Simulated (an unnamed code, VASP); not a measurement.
**One calculation of Au, two programs**

The input INCAR:

```
SYSTEM = Au
PREC = Accurate ; ENCUT = 520
EDIFF = 1E-6 ; ISMEAR = 1
SIGMA = 0.1 ; LREAL = .FALSE.
LASPH = .TRUE. ; NELM = 80
ALGO = Normal ; ISIF = 2
LWAVE = .FALSE. ; LCHARG = .FALSE.
LDIPOL = .TRUE. ; IDIPOL = 3
DIPOL = 0.5 0.5 0.500 ; GGA = PS
NBANDS = 84 ; KPAR = 4
```

The input KPOINTS:

```
Automatic mesh
0
G
  8 11 1
  0 0 0
```

The input POSCAR:

```
Au
1.0
    4.0821568120      0.0000000000      0.0000000000
    0.0000000000      2.8865207640      0.0000000000
    0.0000000000      0.0000000000     33.3191245840
Au
13
Direct
    0.0000000000      0.0000000000      0.2401023466
    0.5000000000      0.5000000000      0.2834186222
    0.0000000000      0.0000000000      0.3267348977
    0.5000000000      0.5000000000      0.3700511733
    0.0000000000      0.0000000000      0.4133674489
    0.5000000000      0.5000000000      0.4566837244
    0.0000000000      0.0000000000      0.5000000000
    0.5000000000      0.5000000000      0.5433162756
    0.0000000000      0.0000000000      0.5866325511
    0.5000000000      0.5000000000      0.6299488267
    0.0000000000      0.0000000000      0.6732651023
    0.5000000000      0.5000000000      0.7165813778
    0.0000000000      0.0000000000      0.7598976534
```

Input for the unnamed code:

```yaml
crystal:
  lattice:
    - [4.082156812, 0.0, 0.0]
    - [0.0, 2.886520764, 0.0]
    - [0.0, 0.0, 33.319124584]
  atoms:
    - { symbol: Au, position: [0.0, 0.0, 0.2401023466] }
    - { symbol: Au, position: [0.5, 0.5, 0.2834186222] }
    - { symbol: Au, position: [0.0, 0.0, 0.3267348977] }
    - { symbol: Au, position: [0.5, 0.5, 0.3700511733] }
    - { symbol: Au, position: [0.0, 0.0, 0.4133674489] }
    - { symbol: Au, position: [0.5, 0.5, 0.4566837244] }
    - { symbol: Au, position: [0.0, 0.0, 0.5] }
    - { symbol: Au, position: [0.5, 0.5, 0.5433162756] }
    - { symbol: Au, position: [0.0, 0.0, 0.5866325511] }
    - { symbol: Au, position: [0.5, 0.5, 0.6299488267] }
    - { symbol: Au, position: [0.0, 0.0, 0.6732651023] }
    - { symbol: Au, position: [0.5, 0.5, 0.7165813778] }
    - { symbol: Au, position: [0.0, 0.0, 0.7598976534] }
kpoints:
  mp_grid: { grid: [8, 11, 1] }
scf:
  occupations: { method: cold, width: 0.1 }
hamiltonian:
  xc: pbesol
  pseudopotentials: { kind: paw, paw: { folder: soft_1 } }
output:
  forces: true
  stress: false
  populations: false
efield:
  axis: 3
  dipole_correction: true
```

Alike in both runs: task single point; functional PBEsol; k mesh 8 × 11 × 1; no spin polarisation.

```csv
,VASP,unnamed code
version,VASP 6.6.1,unnamed code
potentials or method,"VASP PAW PBE potentials, release 64 (Au)","plane-wave PAW, scalar-relativistic"
plane-wave cutoff (eV),520,420
occupations,"methfessel-paxton of order 1, width 0.1 eV","cold, width 0.1 eV"
valence electrons in the cell,143,247
```

|  | VASP | unnamed code | unnamed code less VASP |
| --- | --- | --- | --- |
| rms of the force components (eV/Å) | 0.163 | 0.164 | +0.0012 |

VASP's potentials were made for PBE, not for PBEsol, and the unnamed code warns of the same on its side. Atom by atom the forces differ by 0.003 eV/Å (rms over components). VASP's potentials hold 143 valence electrons a cell and the unnamed code's 247, so a difference there can come from the potentials and not from the codes.

Neither program's run includes spin-orbit coupling.

How long it took:

- unnamed code: 58 s of wall time on 4 threads of an Arm Neoverse V1, started by `dft run input.yaml --threads 4 --pin off --max-ram 10240MiB --backend cpu --events-out ev --progress --plain --runs-dir out`.

Each run was timed once on a shared host, so it is rough. A time includes anything else that the run computed. The unnamed code was a development build.
